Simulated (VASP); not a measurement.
Here is a VASP 6.6.1 calculation.

POSCAR

```
InSb
1.0
    0.0000000000      3.2795130034      3.2795130034
    3.2795130034      0.0000000000      3.2795130034
    3.2795130034      3.2795130034      0.0000000000
In Sb
1 1
Direct
    0.0000000000      0.0000000000      0.0000000000
    0.2500000000      0.2500000000      0.2500000000
```

File INCAR.step1:

```
PREC     = Accurate       # precision mode
ENCUT    = 400            # plane-wave cutoff, eV
EDIFF    = 1E-5           # SCF threshold, eV
ISMEAR   = -1             # smearing method
SIGMA    = 0.02           # smearing width, eV
LREAL    = F              # projectors in reciprocal space
LASPH    = T              # aspherical terms in the spheres
NELM     = 120            # most SCF steps
ALGO     = Normal         # electronic algorithm
ISIF     = 2              # what is computed and relaxed
LWAVE    = T              # write WAVECAR
LCHARG   = F              # write CHGCAR
GGA      = PE             # functional
NBANDS   = 16             # bands
GGA_COMPAT= F
```

Contents of INCAR.step2:

```
PREC     = Accurate       # precision mode
ENCUT    = 400            # plane-wave cutoff, eV
EDIFF    = 1E-6           # SCF threshold, eV
ISMEAR   = -1             # smearing method
SIGMA    = 0.02           # smearing width, eV
LREAL    = F              # projectors in reciprocal space
LASPH    = T              # aspherical terms in the spheres
NELM     = 120            # most SCF steps
ALGO     = Normal         # electronic algorithm
ISIF     = 2              # what is computed and relaxed
LWAVE    = F              # write WAVECAR
LCHARG   = F              # write CHGCAR
GGA      = PE             # functional
LHFCALC  = T              # exact exchange
HFSCREEN = 0.2079         # screening, 1/A
PRECFOCK = Normal       
ISTART   = 1            
NBANDS   = 16             # bands
GGA_COMPAT= F
```

KPOINTS

```
Automatic mesh
0
Gamma
  2 2 2
```

Potentials or basis: VASP PAW PBE potentials, release 64 (In_d, Sb).

Launch:

```bash
$ cat potpaw_PBE.64/In_d/POTCAR potpaw_PBE.64/Sb/POTCAR > POTCAR
$ cp INCAR.step1 INCAR
$ mpirun -np 1 vasp_std > vasp.out
$ cp INCAR.step2 INCAR
$ mpirun -np 1 vasp_std > vasp.out
```

Q: Estimate the pressure.

A: 2.1 GPa.

Q: What does it give for the band gap on the k mesh?

A: 0.60 eV.

Caveat: the k points lie up to 0.83 Å⁻¹ apart, too coarse for converged energies, forces and pressures; the PAW data sets were made with another functional, which shifts forces and pressure a little; spin-orbit coupling is left out, which moves the levels of the heavy elements.

Timing: the HSE06 single point behind this (2 atoms in its input) needed 33 s (wall time) on one MPI rank of Intel Xeon 8481C. The host was shared, so the time is rough.
